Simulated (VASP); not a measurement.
# ZnCdO (Pmn2_1) in VASP: single point with PBE

Aim: the single point of ZnCdO with PBE.

All numbers are computed with VASP 6.6.1; they aren't measurements. Logs are shortened: lines on timing, memory, paths and dates and some standing lists are left out, and cuts for length are marked.

## 1. The cell of the first run

It takes space group Pmn2_1 (No. 31, orthorhombic). Conventional cell: a = 3.153 Å, b = 5.602 Å, c = 5.462 Å, α = 90.00°, β = 90.00°, γ = 90.00°. Within 2.6 Å of Zn (site symmetry m) lie 3 O at 1.97 to 1.99 Å. Cd (site symmetry m) has 1 O at 2.31 Å and 3 Zn at 2.91 to 3.18 Å and 6 Cd at 3.15 to 3.17 Å within 3.2 Å. Within 2.6 Å of O (site symmetry m) lie 3 Zn at 1.97 to 1.99 Å and 1 Cd at 2.31 Å.

## 2. Single point, PBE, collinear spin, ferromagnetic start

Contents of INCAR:

```
SYSTEM = ZnCdO
PREC = Accurate ; ENCUT = 520
EDIFF = 1E-6 ; ISMEAR = 0
SIGMA = 0.1 ; LREAL = .False.
LASPH = .True. ; NELM = 150
ALGO = Normal ; ISIF = 2
LWAVE = .False. ; LCHARG = .False.
ISPIN = 2 ; MAGMOM = 0 0 0 0 1 1
LORBIT = 11 ; GGA = PE
NBANDS = 43
```

Contents of KPOINTS:

```
regular mesh
0
Gamma
  6 4 4
  0 0 0
```

Contents of POSCAR:

```
ZnCdO
1.0
    3.1533693965      0.0000000000      0.0000000000
    0.0000000000      5.6018616167      0.0000000000
    0.0000000000      0.0000000000      5.4623628144
Zn Cd O
2 2 2
Direct
    0.5000000000      0.5981617131      0.8984930258
    0.0000000000      0.4018382869      0.3984930258
    0.0000000000      0.0319745471      0.8406270366
    0.5000000000      0.9680254529      0.3406270366
    0.0000000000      0.4369154986      0.7609887909
    0.5000000000      0.5630845014      0.2609887909
```

Potentials or basis: VASP PAW PBE potentials, release 64 (Zn, Cd, O).

Started as:

```
> cat potpaw_PBE.64/Zn/POTCAR potpaw_PBE.64/Cd/POTCAR potpaw_PBE.64/O/POTCAR > POTCAR
> mpirun -np 1 vasp_std > vasp.out
```

OUTCAR:

```text
SYSTEM = ZnCdO
   PREC = Accurate
   ENCUT = 520
   EDIFF = 1E-6
   ISMEAR = 0
   LREAL = .False.
   LASPH = .True.
   NELM = 150
   ISIF = 2
   ISPIN = 2
   LORBIT = 11
   GGA = PE

 ion  position               nearest neighbor table
   1  0.500  0.598  0.898-   5 1.97   5 1.97   6 1.99   3 2.91   3 2.91   4 3.18
   2  0.000  0.402  0.398-   6 1.97   6 1.97   5 1.99   4 2.91   4 2.91   3 3.18
   3  0.000  0.032  0.841-   5 2.31   1 2.91   1 2.91   4 3.17   4 3.17   4 3.17   4 3.17   2 3.18

   4  0.500  0.968  0.341-   6 2.31   2 2.91   2 2.91   3 3.17   3 3.17   3 3.17   3 3.17   1 3.18

   5  0.000  0.437  0.761-   1 1.97   1 1.97   2 1.99   3 2.31
   6  0.500  0.563  0.261-   2 1.97   2 1.97   1 1.99   4 2.31

  LATTYP: Found a simple orthorhombic cell.
 ALAT       =     3.1533693965
 B/A-ratio  =     1.7322305533
 C/A-ratio  =     1.7764685682

  Lattice vectors:

 A1 = (  -3.1533693965,   0.0000000000,   0.0000000000)
 A2 = (   0.0000000000,   0.0000000000,   5.4623628144)
 A3 = (   0.0000000000,   5.6018616167,   0.0000000000)

Analysis of symmetry for initial positions (statically):
=====================================================================
 Subroutine PRICEL returns:
 Original cell was already a primitive cell.

 Routine SETGRP: Setting up the symmetry group for a
 simple orthorhombic supercell.

 Subroutine GETGRP returns: Found  4 space group operations
 (whereof  2 operations were pure point group operations)
 out of a pool of  8 trial point group operations.

The static configuration has the point symmetry C_1h.
 The point group associated with its full space group is C_2v.

Analysis of symmetry for dynamics (positions and initial velocities):
=====================================================================
 Subroutine PRICEL returns:
 Original cell was already a primitive cell.

 Routine SETGRP: Setting up the symmetry group for a
 simple orthorhombic supercell.

 Subroutine GETGRP returns: Found  4 space group operations
 (whereof  2 operations were pure point group operations)
 out of a pool of  8 trial point group operations.

The dynamic configuration has the point symmetry C_1h.
 The point group associated with its full space group is C_2v.

Analysis of structural, dynamic, and magnetic symmetry:
=====================================================================
 Subroutine PRICEL returns:
 Original cell was already a primitive cell.

 Routine SETGRP: Setting up the symmetry group for a
 simple orthorhombic supercell.

 Subroutine GETGRP returns: Found  4 space group operations
 (whereof  2 operations were pure point group operations)
 out of a pool of  8 trial point group operations.

The overall configuration has the point symmetry C_1h.
 The point group associated with its full space group is C_2v.

 Subroutine INISYM returns: Found  4 space group operations
 (whereof  2 operations are pure point group operations),
 and found     1 'primitive' translations

----------------------------------------------------------------------------------------

                                     Primitive cell

  volume of cell :      96.4912

  direct lattice vectors                    reciprocal lattice vectors
     3.153369397  0.000000000  0.000000000     0.317121109  0.000000000  0.000000000
     0.000000000  5.601861617  0.000000000     0.000000000  0.178512086  0.000000000
     0.000000000  0.000000000  5.462362814     0.000000000  0.000000000  0.183070959

  length of vectors
     3.153369397  5.601861617  5.462362814     0.317121109  0.178512086  0.183070959

  position of ions in fractional coordinates (direct lattice)
     0.500000000  0.598161713  0.898493026
     0.000000000  0.401838287  0.398493026
     0.000000000  0.031974547  0.840627037
     0.500000000  0.968025453  0.340627037
     0.000000000  0.436915499  0.760988791
     0.500000000  0.563084501  0.260988791

  ion indices of the primitive-cell ions
   primitive index   ion index
                 1           1
                 2           2
                 3           3
                 4           4
                 5           5
                 6           6
[... 52 lines left out ...]
  0.500000  0.500000  0.250000      2.000000
 [... further k-points ...]
   k-points           NKPTS =     36   k-points in BZ     NKDIM =     36   number of bands    NBANDS=     43
   number of dos      NEDOS =    301   number of ions     NIONS =      6
   total plane-waves  NPLWV =  42336
   dimension x,y,z NGX =    24 NGY =   42 NGZ =   42
   dimension x,y,z NGXF=    48 NGYF=   84 NGZF=   84
   ions per type =               2   2   2
   NGX,Y,Z   is equivalent  to a cutoff of  12.65, 12.46, 12.78 a.u.
   NGXF,Y,Z  is equivalent  to a cutoff of  25.31, 24.93, 25.57 a.u.
 SYSTEM =  ZnCdO
   PREC   = accura    normal or accurate (medium, high low for compatibility)
   ISTART =      0    job   : 0-new  1-cont  2-samecut
   ICHARG =      2    charge: 1-file 2-atom 10-const
   ISPIN  =      2    spin polarized calculation?
   LNONCOLLINEAR =      F non collinear calculations
   LSORBIT =      F    spin-orbit coupling
   LASPH  =      T    aspherical Exc in radial PAW
   ENCUT  =  520.0 eV  38.22 Ry    6.18 a.u.   5.86 10.42 10.16*2*pi/ulx,y,z
   NELM   =    150;   NELMIN=  2; NELMDL= -5     # of ELM steps
   EDIFF  = 0.1E-05   stopping-criterion for ELM
   LREAL  =      F    real-space projection
   EDIFFG = 0.1E-04   stopping-criterion for IOM
   NSW    =      0    number of steps for IOM
   IBRION =     -1    ionic relax: 0-MD 1-quasi-New 2-CG
   NFREE  =      0    steps in history (QN), initial steepest desc. (CG)
   ISIF   =      2    stress and relaxation
   ISYM   =      2    0-nonsym 1-usesym 2-fastsym
   POTIM  = 0.5000    time-step for ionic-motion
   TEBEG  =    0.0;   TEEND  =   0.0 temperature during run
   PSTRESS=    0.0 pullay stress
   NELECT =      60.0000    total number of electrons
   NUPDOWN=      -1.0000    fix difference up-down
   EMIN   =  10.00;   EMAX   =-10.00  energy-range for DOS
   EFERMI =   0.00;   METHOD = LEGACY
   ISMEAR =     0;   SIGMA  =   0.10  broadening in eV -4-tet -1-fermi 0-gaus
   EFERMI_NEDOS =   21; number of points for ismear=-14 and -15
   IALGO  =     38    algorithm
   IMIX   =      4    mixing-type and parameters
     AMIX     =   0.40;   BMIX     =  1.00
     AMIX_MAG =   1.60;   BMIX_MAG =  1.00
  volume/ion in A,a.u.               =      16.08       108.53
  Fermi-wavevector in a.u.,A,eV,Ry     =   1.397320  2.640553 26.565433  1.952504
  Thomas-Fermi vector in A             =   2.520588
   LORBIT       =     11    0 simple, 1 ext, 2 COOP (PROOUT), +10 PAW based schemes
   GGA     = PE    functional components
   LHFCALC =     F    Hartree Fock is set to
   AEXX    =    0.0000 exact exchange contribution
   IVDW    =     0    specifies the selected vdW correction
   LEPSILON=     F    determine dielectric tensor
   LRPA    =     F    only Hartree local field effects (RPA)
 spin polarized calculation
 Gauss-broadening in eV      SIGMA  =   0.10
  energy-cutoff  :      520.00
  volume of cell :       96.49
 maximum number of plane-waves:      2618
 NGX is ok and might be reduce to    24
   NGX = 11   NGY = 21   NGZ = 21

 number of electron      60.0000031 magnetization      -0.0022099

 number of electron      60.0000031 magnetization       0.0000470

 Free energy of the ion-electron system (eV)
  ---------------------------------------------------
  ext. energy  EPLUGINS =         0.00000000
  ---------------------------------------------------
  free energy    TOTEN  =       -18.43642601 eV

  energy without entropy =      -18.43371521  energy(sigma->0) =      -18.43507061

 E-fermi :   2.2598     XC(G=0): -10.6659

 val. band max:        2.2040832601   @ k =   0.3333   0.5000   0.0000
 cond. band min:       2.2909432862   @ k =   0.5000   0.0000   0.5000
 fundamental gap:      0.0868600261
 Fermi energy:         2.2598415418

 spin component 1

 k-point     1 :       0.0000    0.0000    0.0000
  band No.  band energies     occupation
      1     -16.6367      1.00000
      2     -16.1583      1.00000
      3      -6.9668      1.00000
      4      -6.7619      1.00000
      5      -6.6400      1.00000
      6      -6.5125      1.00000
[... 1069 lines left out ...]
     41      12.6435      0.00000
     42      12.6435      0.00000

 [... further k-points ...]

 spin component 2

 k-point     1 :       0.0000    0.0000    0.0000
  band No.  band energies     occupation
      1     -16.6367      1.00000
      2     -16.1584      1.00000
      3      -6.9668      1.00000
      4      -6.7619      1.00000
      5      -6.6400      1.00000
      6      -6.5125      1.00000
[... 1069 lines left out ...]
     41      12.6436      0.00000
     42      12.6436      0.00000

 [... further k-points ...]

 [bands above 42 left out]

------------------------ aborting loop because EDIFF is reached ----------------------------------------

  FORCE on cell =-STRESS in cart. coord.  units (eV):
  Direction    XX          YY          ZZ          XY          YZ          ZX
  --------------------------------------------------------------------------------------
  -------------------------------------------------------------------------------------
  Total        0.4743138      0.3357326      0.4643919      0.0000000      0.0000000      0.0000000
  in kB        7.8756890      5.5746341      7.7109418      0.0000000      0.0000000      0.0000000
  external PRESSURE =       7.0537550 kB  Pullay stress =       0.0000000 kB

 VOLUME and BASIS-vectors are now :
 -----------------------------------------------------------------------------
  energy-cutoff  :      520.00
  volume of cell :       96.49
      direct lattice vectors                 reciprocal lattice vectors
     3.153369397  0.000000000  0.000000000     0.317121109  0.000000000  0.000000000
     0.000000000  5.601861617  0.000000000     0.000000000  0.178512086  0.000000000
     0.000000000  0.000000000  5.462362814     0.000000000  0.000000000  0.183070959

 POSITION                                       TOTAL-FORCE (eV/Angst)
 -----------------------------------------------------------------------------------
      1.57668      3.35082      4.90789         0.000000      0.064251     -0.023426
      0.00000      2.25104      2.17671         0.000000     -0.064251     -0.023426
      0.00000      0.17912      4.59181         0.000000     -0.011010      0.007932
      1.57668      5.42274      1.86063         0.000000      0.011010      0.007932
      0.00000      2.44754      4.15680         0.000000     -0.037057      0.015495
      1.57668      3.15432      1.42562         0.000000      0.037057      0.015495
 -----------------------------------------------------------------------------------
    total drift:                                0.000000      0.000000      0.001355

  FREE ENERGIE OF THE ION-ELECTRON SYSTEM (eV)
  ---------------------------------------------------
  free  energy   TOTEN  =       -18.4364260135 eV

  energy  without entropy=      -18.4337152061  energy(sigma->0) =      -18.43507061

 total charge

# of ion       s       p       d       tot
------------------------------------------
    1        0.483   0.452   9.849  10.784
    2        0.483   0.452   9.849  10.784
    3        0.507   0.268   9.503  10.278
    4        0.507   0.268   9.503  10.278
    5        1.562   3.416   0.000   4.979
    6        1.562   3.416   0.000   4.979
--------------------------------------------------
tot          5.105   8.272  38.705  52.082

 magnetization (x)

# of ion       s       p       d       tot
------------------------------------------
    1        0.000   0.000  -0.000   0.000
    2        0.000   0.000  -0.000   0.000
    3       -0.000  -0.000   0.000  -0.000
    4       -0.000  -0.000   0.000  -0.000
    5        0.000  -0.000   0.000  -0.000
    6        0.000  -0.000   0.000  -0.000
--------------------------------------------------
tot          0.000  -0.000  -0.000  -0.000
```

It took 6.1 min on 1 thread of Intel Xeon (Emerald Rapids), shared host; peak memory 0.36 GiB.

Results:

```yaml
Free_energy: -18.4364 eV
Pressure: 0.7 GPa
Largest_force: 0.068 eV/Å
Band_gap_on_the_k_mesh: zero (filled and empty bands overlap)
Net_moment: 0.00 μB per cell
Valence_electrons_inside_the_program's_atomic_spheres: Zn 10.78; Cd 10.28; O 4.98
```

Forces on the atoms (eV/Å):
```
Zn   0.000  0.064 -0.023
Zn   0.000 -0.064 -0.023
Cd   0.000 -0.011  0.008
Cd   0.000  0.011  0.008
O    0.000 -0.037  0.015
O    0.000  0.037  0.015
```

Stress tensor (GPa, compression positive):
```
0.79 0.00 0.00
0.00 0.56 0.00
0.00 0.00 0.77
```

Levels at points of the mesh, in eV from the Fermi level:
Spin up:
| k point | band 28 | band 29 | band 30 | band 31 | band 32 | band 33 |
| --- | --- | --- | --- | --- | --- | --- |
| (0.00, 0.00, 0.00) | -2.03 | -1.69 | -0.79 | -0.10 | 2.54 | 2.83 |
| (0.50, 0.00, 0.00) | -3.17 | -1.30 | -1.30 | 2.54 | 2.54 | 4.29 |
| (0.00, 0.50, 0.00) | -1.73 | -1.65 | -1.62 | -0.11 | 1.22 | 2.73 |
| (0.50, 0.50, 0.00) | -3.14 | -1.00 | -1.00 | 2.22 | 2.22 | 4.18 |
| (0.00, 0.00, 0.50) | -2.87 | -2.22 | -2.22 | 2.63 | 2.63 | 4.41 |
| (0.50, 0.00, 0.50) | -2.73 | -0.51 | -0.51 | 0.03 | 0.03 | 3.91 |
| (0.00, 0.50, 0.50) | -2.16 | -1.79 | -1.79 | 0.77 | 0.77 | 6.14 |
| (0.50, 0.50, 0.50) | -2.80 | -1.17 | -1.17 | 1.09 | 1.09 | 3.68 |
Spin down:
| k point | band 28 | band 29 | band 30 | band 31 | band 32 | band 33 |
| --- | --- | --- | --- | --- | --- | --- |
| (0.00, 0.00, 0.00) | -2.03 | -1.69 | -0.79 | -0.10 | 2.54 | 2.83 |
| (0.50, 0.00, 0.00) | -3.17 | -1.30 | -1.30 | 2.54 | 2.54 | 4.29 |
| (0.00, 0.50, 0.00) | -1.73 | -1.65 | -1.62 | -0.11 | 1.22 | 2.73 |
| (0.50, 0.50, 0.00) | -3.14 | -1.00 | -1.00 | 2.22 | 2.22 | 4.18 |
| (0.00, 0.00, 0.50) | -2.87 | -2.22 | -2.22 | 2.63 | 2.63 | 4.41 |
| (0.50, 0.00, 0.50) | -2.73 | -0.51 | -0.51 | 0.03 | 0.03 | 3.91 |
| (0.00, 0.50, 0.50) | -2.16 | -1.79 | -1.79 | 0.77 | 0.77 | 6.14 |
| (0.50, 0.50, 0.50) | -2.80 | -1.17 | -1.17 | 1.09 | 1.09 | 3.68 |

The gap in the log of VASP goes by the Fermi energy; the results here count the filled bands.